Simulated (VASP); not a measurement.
Crystal: SiO2.

```xyz
12
Lattice="-2.6233 4.7768 4.4417 2.6233 -4.7768 4.4417 2.6233 4.7768 -4.4417" Properties=species:S:1:pos:R:3 pbc="T T T"
Si    2.6233   -0.8083    3.0643
Si    2.6233    3.9685   -3.0643
Si    0.0000    5.5850    1.3774
Si    0.0000    0.8083    7.5059
O     0.0000    4.7768    0.0000
O     0.0000    0.0000    0.0000
O    -1.3117    5.1892    2.2208
O     1.3117   -0.4125    2.2208
O     1.3117    4.3643   -2.2208
O     1.3117    5.1892    2.2208
O     0.0000    7.1651    1.0599
O     2.6233   -2.3884    3.3818
```

Base run:

* Program: VASP 6.6.1
* Functional: PBE
* Potentials or basis: VASP PAW PBE potentials, release 64 (Si, O)
* Cutoff: 520 eV
* k mesh: 6 × 6 × 6
* Occupations: fermi-dirac, width 0.05 eV
* Spin: no spin polarisation

Its results: band gap on the k mesh 5.49 eV; pressure 3.5 GPa; largest force 0.292 eV/Å.

**Question.** The run is repeated on the same cell with these changes: functional from PBE to PBEsol; further incar settings from ALGO = Normal; EDIFF = 1e-07; NBANDS = 44 to ALGO = Normal; EDIFF = 1e-06; NBANDS = 44. What comes out?

**Answer.** Band gap on the k mesh 5.56 eV; pressure 2.1 GPa; largest force 0.205 eV/Å.

Caveats: the cell stands under pressure (at least some runs); the PAW data sets were made with another functional, which shifts forces and pressure a little (at least some runs).

A k mesh can miss the band edges.

Wall-clock times with 12 atoms in the input: PBE single point, 7.8 min on one MPI rank of AMD EPYC 9R45 (Zen 5); PBEsol single point, 19 min on one MPI rank of Intel Xeon Platinum 8259CL (Skylake/Cascade Lake). Launch command: `mpirun -np 1 vasp_std > vasp.out`. Each time covers all that its run computed. The hosts were shared, so the times are rough.
